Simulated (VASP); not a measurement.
# HgTe (P3_121) in VASP: single point with r2SCAN

Aim: the single point of HgTe with r2SCAN.

Program: VASP 6.6.1. These are calculated values, not measurements. Logs are shortened: lines on timing, memory, paths and dates and some standing lists are left out, and cuts for length are marked.

**1. The cell of the first run**

The structure is trigonal, space group P3_121 (No. 152). Conventional cell: a = 4.835 Å, b = 4.835 Å, c = 10.824 Å, α = 90.00°, β = 90.00°, γ = 120.00°. Within 3.9 Å of Hg (site symmetry 2) lie 6 Te at 2.82 to 3.83 Å. Within 3.9 Å of Te (site symmetry 2) lie 6 Hg at 2.82 to 3.83 Å.

**2. Single point, r2SCAN**

Input file POSCAR:

```
HgTe
1.0
    4.8346668713      0.0000000000      0.0000000000
   -2.4173334357      4.1869437336      0.0000000000
    0.0000000000      0.0000000000     10.8244694810
Hg Te
3 3
Direct
    0.3161420000      0.3161420000      0.0000000000
    0.0000000000      0.6838580000      0.6666666667
    0.6838580000      0.0000000000      0.3333333333
    0.4855710000      0.4855710000      0.5000000000
    0.0000000000      0.5144290000      0.1666666667
    0.5144290000      0.0000000000      0.8333333333
```

Input file INCAR.step1:

```
PREC = Accurate
ENCUT = 550
ISMEAR = 0
SIGMA = 0.01
LREAL = F
LASPH = T
NELM = 120
NBANDS = 36
GGA = PE
ALGO = Normal
EDIFF = 1E-5
LWAVE = T
LCHARG = F
GGA_COMPAT = F
```

Input file INCAR.step2:

```
PREC = Accurate
ENCUT = 550
EDIFF = 1E-6
ISMEAR = 0
SIGMA = 0.01
LREAL = F
LASPH = T
NELM = 120
ALGO = Normal
ISIF = 2
LWAVE = F
LCHARG = F
METAGGA = R2SCAN
LMIXTAU = T
NBANDS = 36
ISTART = 1
GGA_COMPAT = F
```

Input file KPOINTS:

```
Automatic mesh
0
Gamma
  6 6 2
```

Potentials or basis: VASP PAW PBE potentials, release 64 (Hg, Te).

On the command line:

```sh
$ cat potpaw_PBE.64/Hg/POTCAR potpaw_PBE.64/Te/POTCAR > POTCAR
$ cp INCAR.step1 INCAR
$ mpirun -np 1 vasp_std > vasp.out
$ cp INCAR.step2 INCAR
$ mpirun -np 1 vasp_std > vasp.out
```

OUTCAR:

```text
PREC = Accurate
   ENCUT = 550
   EDIFF = 1E-6
   ISMEAR = 0
   LREAL = F
   LASPH = T
   NELM = 120
   ISIF = 2
   METAGGA = R2SCAN
   ISTART = 1

 ion  position               nearest neighbor table
   1  0.316  0.316  0.000-   6 2.82   5 2.82   6 3.45   5 3.45
   2  0.000  0.684  0.667-   6 2.82   4 2.82   6 3.45   4 3.45
   3  0.684  0.000  0.333-   5 2.82   4 2.82   5 3.45   4 3.45
   4  0.486  0.486  0.500-   3 2.82   2 2.82   3 3.45   2 3.45
   5  0.000  0.514  0.167-   3 2.82   1 2.82   3 3.45   1 3.45
   6  0.514  0.000  0.833-   2 2.82   1 2.82   2 3.45   1 3.45

  LATTYP: Found a hexagonal cell.
 ALAT       =     4.8346668713
 C/A-ratio  =     2.2389276798

  Lattice vectors:

 A1 = (   4.8346668713,   0.0000000000,   0.0000000000)
 A2 = (  -2.4173334357,   4.1869437336,   0.0000000000)
 A3 = (   0.0000000000,   0.0000000000,  10.8244694810)

Analysis of symmetry for initial positions (statically):
=====================================================================
 Subroutine PRICEL returns:
 Original cell was already a primitive cell.

 Routine SETGRP: Setting up the symmetry group for a
 hexagonal supercell.

 Subroutine GETGRP returns: Found  6 space group operations
 (whereof  2 operations were pure point group operations)
 out of a pool of 24 trial point group operations.

The static configuration has the point symmetry C_2 .
 The point group associated with its full space group is D_3 .

Analysis of symmetry for dynamics (positions and initial velocities):
=====================================================================
 Subroutine PRICEL returns:
 Original cell was already a primitive cell.

 Routine SETGRP: Setting up the symmetry group for a
 hexagonal supercell.

 Subroutine GETGRP returns: Found  6 space group operations
 (whereof  2 operations were pure point group operations)
 out of a pool of 24 trial point group operations.

The dynamic configuration has the point symmetry C_2 .
 The point group associated with its full space group is D_3 .

 Subroutine INISYM returns: Found  6 space group operations
 (whereof  2 operations are pure point group operations),
 and found     1 'primitive' translations

----------------------------------------------------------------------------------------

                                     Primitive cell

  volume of cell :     219.1141

  direct lattice vectors                    reciprocal lattice vectors
     4.834666871  0.000000000  0.000000000     0.206839484  0.119418849  0.000000000
    -2.417333436  4.186943734  0.000000000     0.000000000  0.238837697  0.000000000
     0.000000000  0.000000000 10.824469481     0.000000000  0.000000000  0.092383280

  length of vectors
     4.834666871  4.834666355 10.824469481     0.238837672  0.238837697  0.092383280

  position of ions in fractional coordinates (direct lattice)
     0.316142000  0.316142000  0.000000000
     0.000000000  0.683858000  0.666666667
     0.683858000  0.000000000  0.333333333
     0.485571000  0.485571000  0.500000000
     0.000000000  0.514429000  0.166666667
     0.514429000  0.000000000  0.833333333

  ion indices of the primitive-cell ions
   primitive index   ion index
                 1           1
                 2           2
                 3           3
                 4           4
                 5           5
                 6           6

----------------------------------------------------------------------------------------

 KPOINTS: Automatic mesh

Automatic generation of k-mesh.
 Grid dimensions read from file:
 generate k-points for:    6    6    2

 Generating k-lattice:

  Cartesian coordinates                     Fractional coordinates (reciprocal lattice)
     0.034473247  0.019903141  0.000000000     0.166666667  0.000000000  0.000000000
     0.000000000  0.039806283  0.000000000     0.000000000  0.166666667  0.000000000
     0.000000000  0.000000000  0.046191640     0.000000000  0.000000000  0.500000000

  Length of vectors
     0.039806279  0.039806283  0.046191640

  Shift w.r.t. Gamma in fractional coordinates (k-lattice)
     0.000000000  0.000000000  0.000000000

 Subroutine IBZKPT returns following result:
 ===========================================

 Found     14 irreducible k-points:

 Following reciprocal coordinates:
            Coordinates               Weight
  0.000000  0.000000  0.000000      1.000000
  0.166667  0.000000  0.000000      6.000000
  0.333333  0.000000  0.000000      6.000000
  0.500000  0.000000  0.000000      3.000000
  0.166667  0.166667  0.000000      6.000000
  0.333333  0.166667  0.000000     12.000000
  0.333333  0.333333  0.000000      2.000000
  0.000000  0.000000  0.500000      1.000000
  0.166667  0.000000  0.500000      6.000000
  0.333333  0.000000  0.500000      6.000000
  0.500000  0.000000  0.500000      3.000000
  0.166667  0.166667  0.500000      6.000000
  0.333333  0.166667  0.500000     12.000000
  0.333333  0.333333  0.500000      2.000000
   k-points           NKPTS =     14   k-points in BZ     NKDIM =     14   number of bands    NBANDS=     36
   number of dos      NEDOS =    301   number of ions     NIONS =      6
   total plane-waves  NPLWV = 134400
   dimension x,y,z NGX =    40 NGY =   40 NGZ =   84
   dimension x,y,z NGXF=    80 NGYF=   80 NGZF=  168
   ions per type =               3   3
   NGX,Y,Z   is equivalent  to a cutoff of  13.75, 13.75, 12.90 a.u.
   NGXF,Y,Z  is equivalent  to a cutoff of  27.51, 27.51, 25.80 a.u.
 SYSTEM =  unknown system
   PREC   = accura    normal or accurate (medium, high low for compatibility)
   ISTART =      1    job   : 0-new  1-cont  2-samecut
   ICHARG =      0    charge: 1-file 2-atom 10-const
   ISPIN  =      1    spin polarized calculation?
   LNONCOLLINEAR =      F non collinear calculations
   LSORBIT =      F    spin-orbit coupling
   LASPH  =      T    aspherical Exc in radial PAW
   ENCUT  =  550.0 eV  40.42 Ry    6.36 a.u.   9.24  9.24 20.70*2*pi/ulx,y,z
   NELM   =    120;   NELMIN=  2; NELMDL=  0     # of ELM steps
   EDIFF  = 0.1E-05   stopping-criterion for ELM
   LREAL  =      F    real-space projection
   EDIFFG = 0.1E-04   stopping-criterion for IOM
   NSW    =      0    number of steps for IOM
   IBRION =     -1    ionic relax: 0-MD 1-quasi-New 2-CG
   NFREE  =      0    steps in history (QN), initial steepest desc. (CG)
   ISIF   =      2    stress and relaxation
   ISYM   =      2    0-nonsym 1-usesym 2-fastsym
   POTIM  = 0.5000    time-step for ionic-motion
   TEBEG  =    0.0;   TEEND  =   0.0 temperature during run
   PSTRESS=    0.0 pullay stress
   NELECT =      54.0000    total number of electrons
   NUPDOWN=      -1.0000    fix difference up-down
   EMIN   =  10.00;   EMAX   =-10.00  energy-range for DOS
   EFERMI =   0.00;   METHOD = LEGACY
   ISMEAR =     0;   SIGMA  =   0.01  broadening in eV -4-tet -1-fermi 0-gaus
   EFERMI_NEDOS =   21; number of points for ismear=-14 and -15
   IALGO  =     38    algorithm
   IMIX   =      4    mixing-type and parameters
     AMIX     =   0.40;   BMIX     =  1.00
     AMIX_MAG =   1.60;   BMIX_MAG =  1.00
  volume/ion in A,a.u.               =      36.52       246.44
  Fermi-wavevector in a.u.,A,eV,Ry     =   1.026398  1.939612 14.333653  1.053494
  Thomas-Fermi vector in A             =   2.160289
   LORBIT       =      0    0 simple, 1 ext, 2 COOP (PROOUT), +10 PAW based schemes
   METAGGA = R2SCAN    functional components
   LHFCALC =     F    Hartree Fock is set to
   AEXX    =    0.0000 exact exchange contribution
   IVDW    =     0    specifies the selected vdW correction
   LEPSILON=     F    determine dielectric tensor
   LRPA    =     F    only Hartree local field effects (RPA)
 non-spin polarized calculation
 Gauss-broadening in eV      SIGMA  =   0.01
  energy-cutoff  :      550.00
  volume of cell :      219.11
 maximum number of plane-waves:      6450
 NGX is ok and might be reduce to    40
   NGX = 19   NGY = 19   NGZ = 41

 number of electron      53.9999998 magnetization

 Free energy of the ion-electron system (eV)
  ---------------------------------------------------
  ext. energy  EPLUGINS =         0.00000000
  ---------------------------------------------------
  free energy    TOTEN  =      -224.95731957 eV

  energy without entropy =     -224.95731957  energy(sigma->0) =     -224.95731957

 E-fermi :   1.9792     XC(G=0):  -9.0591

 val. band max:        1.9366997987   @ k =   0.0000   0.0000   0.5000
 cond. band min:       2.5890197550   @ k =   0.0000   0.0000   0.0000
 fundamental gap:      0.6523199563
 Fermi energy:         1.9791862008

 k-point     1 :       0.0000    0.0000    0.0000
  band No.  band energies     occupation
      1      -9.6148      2.00000
      2      -8.9222      2.00000
      3      -8.9222      2.00000
      4      -5.1144      2.00000
      5      -5.1144      2.00000
      6      -4.8632      2.00000
[... 28 lines left out ...]
     35       6.9687      0.00000
     36       7.7052      0.00000

 k-point     2 :       0.1667    0.0000    0.0000
  band No.  band energies     occupation
      1      -9.5112      2.00000
      2      -8.9098      2.00000
      3      -8.8833      2.00000
      4      -5.1244      2.00000
      5      -5.1158      2.00000
      6      -4.8432      2.00000
[... 28 lines left out ...]
     35       7.0679      0.00000
     36       7.5699      0.00000

 k-point     3 :       0.3333    0.0000    0.0000
  band No.  band energies     occupation
      1      -9.2691      2.00000
      2      -8.9050      2.00000
      3      -8.8027      2.00000
      4      -5.1111      2.00000
      5      -5.0859      2.00000
      6      -4.8510      2.00000
[... 28 lines left out ...]
     35       7.7606      0.00000
     36       8.1115      0.00000

 k-point     4 :       0.5000    0.0000    0.0000
  band No.  band energies     occupation
      1      -9.1030      2.00000
      2      -8.9369      2.00000
      3      -8.7624      2.00000
      4      -5.0904      2.00000
      5      -5.0525      2.00000
      6      -4.8609      2.00000
[... 28 lines left out ...]
     35       7.8313      0.00000
     36       8.2786      0.00000

 k-point     5 :       0.1667    0.1667    0.0000
  band No.  band energies     occupation
      1      -9.3371      2.00000
      2      -8.8883      2.00000
      3      -8.8365      2.00000
      4      -5.1213      2.00000
      5      -5.1007      2.00000
      6      -4.8108      2.00000
[... 265 lines left out ...]
 k-point    12 :       0.1667    0.1667    0.5000
  band No.  band energies     occupation
      1      -9.2105      2.00000
      2      -9.1744      2.00000
      3      -8.6687      2.00000
      4      -5.3186      2.00000
      5      -4.8555      2.00000
      6      -4.7932      2.00000
[... 28 lines left out ...]
     35       7.7557      0.00000
     36       7.9593      0.00000

 k-point    13 :       0.3333    0.1667    0.5000
  band No.  band energies     occupation
      1      -9.0722      2.00000
      2      -8.9929      2.00000
      3      -8.7382      2.00000
      4      -5.2990      2.00000
      5      -4.8267      2.00000
      6      -4.7811      2.00000
[... 28 lines left out ...]
     35       7.7010      0.00000
     36       8.3253      0.00000

 k-point    14 :       0.3333    0.3333    0.5000
  band No.  band energies     occupation
      1      -8.9719      2.00000
      2      -8.9719      2.00000
      3      -8.7736      2.00000
      4      -5.2931      2.00000
      5      -4.7772      2.00000
      6      -4.7772      2.00000
[... 28 lines left out ...]
     35       8.0805      0.00000
     36       8.0805      0.00000

------------------------ aborting loop because EDIFF is reached ----------------------------------------

  FORCE on cell =-STRESS in cart. coord.  units (eV):
  Direction    XX          YY          ZZ          XY          YZ          ZX
  --------------------------------------------------------------------------------------
  -------------------------------------------------------------------------------------
  Total       -4.6912961     -4.6912948     -5.8829856      0.0000000      0.0000000     -0.0000000
  in kB      -34.3030811    -34.3030713    -43.0167971      0.0000000      0.0000000     -0.0000000
  external PRESSURE =     -37.2076498 kB  Pullay stress =       0.0000000 kB

 VOLUME and BASIS-vectors are now :
 -----------------------------------------------------------------------------
  energy-cutoff  :      550.00
  volume of cell :      219.11
      direct lattice vectors                 reciprocal lattice vectors
     4.834666871  0.000000000  0.000000000     0.206839484  0.119418849  0.000000000
    -2.417333436  4.186943734  0.000000000     0.000000000  0.238837697  0.000000000
     0.000000000  0.000000000 10.824469481     0.000000000  0.000000000  0.092383280

 POSITION                                       TOTAL-FORCE (eV/Angst)
 -----------------------------------------------------------------------------------
      0.76422      1.32367      0.00000        -0.043072     -0.074603      0.000000
     -1.65311      2.86327      7.21631        -0.043072      0.074603      0.000000
      3.30623      0.00000      3.60816         0.086145     -0.000000     -0.000000
      1.17379      2.03306      5.41223         0.307672      0.532904      0.000000
     -1.24355      2.15389      1.80408         0.307672     -0.532904      0.000000
      2.48709      0.00000      9.02039        -0.615344     -0.000000     -0.000000
 -----------------------------------------------------------------------------------
    total drift:                               -0.000002     -0.000000      0.000000

  FREE ENERGIE OF THE ION-ELECTRON SYSTEM (eV)
  ---------------------------------------------------
  free  energy   TOTEN  =      -224.9573195683 eV

  energy  without entropy=     -224.9573195683  energy(sigma->0) =     -224.95731957
```

It took 15 min on 1 thread of Intel Xeon 8259CL, shared host; peak memory 0.43 GiB.

Results:

```yaml
Free_energy: -224.9573 eV
Pressure: -3.7 GPa
Largest_force: 0.615 eV/Å
Band_gap_on_the_k_mesh: 0.65 eV (least direct gap 0.79 eV)
```

Forces in eV/Å, atoms in the order of the input:
```
Hg  -0.043 -0.075  0.000
Hg  -0.043  0.075  0.000
Hg   0.086  0.000  0.000
Te   0.308  0.533  0.000
Te   0.308 -0.533  0.000
Te  -0.615  0.000  0.000
```

Stress tensor (GPa, compression positive):
```
-3.43  0.00  0.00
 0.00 -3.43  0.00
 0.00  0.00 -4.30
```

Caveat: the cell stands under tension; the PAW data sets were made with another functional, which shifts forces and pressure a little; spin-orbit coupling is left out, which moves the levels of the heavy elements.
